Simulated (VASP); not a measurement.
Input of a VASP 6.6.1 run:

Contents of INCAR:

```
SYSTEM = Ga2SnTe2
PREC = Accurate
ENCUT = 520
EDIFF = 1E-6
ISMEAR = 0
SIGMA = 0.1
LREAL = .False.
LASPH = .True.
NELM = 100
ALGO = Normal
ISIF = 2
LWAVE = .False.
LCHARG = .False.
GGA = PE
NBANDS = 34
```

KPOINTS

```
regular mesh
0
Gamma
  4 4 4
  0 0 0
```

File POSCAR:

```
Ga2SnTe2
1.0
    4.6155803800      0.0000000000      0.0000000000
    0.0000000000      4.6155803800      0.0000000000
    0.0000000000      0.0000000000      6.1020243800
Ga Sn Te
2 1 2
Direct
    0.5000000000      0.5000000000      0.7247068300
    0.5000000000      0.5000000000      0.2752931700
    0.0000000000      0.0000000000      0.0000000000
    0.5000000000      0.0000000000      0.5000000000
    0.0000000000      0.5000000000      0.5000000000
```

Potentials or basis: VASP PAW PBE potentials, release 64 (Ga_d, Sn_d, Te).

Command:

```sh
$ cat potpaw_PBE.64/Ga_d/POTCAR potpaw_PBE.64/Sn_d/POTCAR potpaw_PBE.64/Te/POTCAR > POTCAR
$ mpirun -np 1 vasp_std > vasp.out
```

(1) What does it give for the pressure?

(2) Predict the band gap on the k mesh.

## Answers

(1) 10.6 GPa.

(2) zero (bands 26 and 27 overlap by 1.52 eV).

Caveat: the stress differs along the axes, from 4 to 14 GPa; spin-orbit coupling is left out, which moves the levels of the heavy elements; forces of over 1 eV/Å act on the atoms, so gaps and moduli don't describe the material at rest.

The PBE single point behind this (5 atoms in its input) took 68 s of wall time on one MPI rank of Intel Xeon Platinum 8488C (Sapphire Rapids). The host was shared with other jobs.
